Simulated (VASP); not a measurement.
**SrTe2Pb (an interface model): single point with PBE**

The system is SrTe2Pb (an interface model).

```
Pb Te Sr
1.0
     4.75126    0.00000    0.00000
     0.00000    4.75126    0.00000
     0.00000    0.00000   26.46709
Pb Te Sr
4 8 4
Cartesian
  0.0000 0.0000 0.0154
  2.3756 2.3756 3.3075
  0.0000 0.0000 6.5507
  2.3756 2.3756 9.8427
  2.3756 2.3756 0.0377
  0.0000 0.0000 3.2844
  2.3756 2.3756 6.5737
  0.0000 0.0000 9.8204
  2.3756 2.3756 13.1442
  0.0000 0.0000 16.4908
  2.3756 2.3756 19.8344
  0.0000 0.0000 23.1811
  0.0000 0.0000 13.1424
  2.3756 2.3756 16.4964
  0.0000 0.0000 19.8289
  2.3756 2.3756 23.1829
```

```
Program                : VASP 6.6.1
Task                   : single point
Functional             : PBE
Potentials or basis    : VASP PAW PBE potentials, release 64 (Pb_d, Te, Sr_sv)
Cutoff                 : 400 eV
k mesh                 : 6 × 6 × 1
Occupations            : gaussian, width 0.03 eV
Spin                   : no spin polarisation
Dipole correction      : no
Further INCAR settings : ALGO = Normal; EDIFF = 1e-06; NBANDS = 86
```

```
Pressure               : -0.5 GPa
Largest force          : 0.012 eV/Å
Band gap on the k mesh : 1.31 eV (least direct gap 1.33 eV)
```

Forces on the atoms (eV/Å):
```
Pb   0.000  0.000  0.008
Pb   0.000  0.000 -0.012
Pb   0.000  0.000  0.012
Pb   0.000  0.000 -0.008
Te   0.000  0.000  0.011
Te   0.000  0.000 -0.005
Te   0.000  0.000  0.005
Te   0.000  0.000 -0.011
Te   0.000  0.000 -0.005
Te   0.000  0.000 -0.003
Te   0.000  0.000  0.003
Te   0.000  0.000  0.005
Sr   0.000  0.000  0.002
Sr   0.000  0.000 -0.002
Sr   0.000  0.000  0.002
Sr   0.000  0.000 -0.002
```

Stress tensor (GPa, compression positive):
```
-1.02  0.00  0.00
 0.00 -1.02  0.00
 0.00  0.00  0.47
```

Levels at points of the mesh, in eV from the valence-band top:
```tsv
k point	band 69	band 70	band 71	band 72	band 73	band 74	band 75	band 76
(0.00, 0.00, 0.00)	-0.34	-0.14	-0.14	-0.09	1.78	2.08	2.38	2.51
(0.50, 0.00, 0.00)	-0.26	-0.26	-0.02	-0.02	1.31	1.31	1.69	1.69
(0.50, 0.50, 0.00)	-0.92	-0.92	-0.27	-0.27	2.03	2.03	2.66	2.66
```

It took 10 min on 1 thread of AMD EPYC 9R14 (Zen 4), on a shared host, peak memory 0.54 GiB.

Caveat: spin-orbit coupling is left out, which moves the levels of the heavy elements.
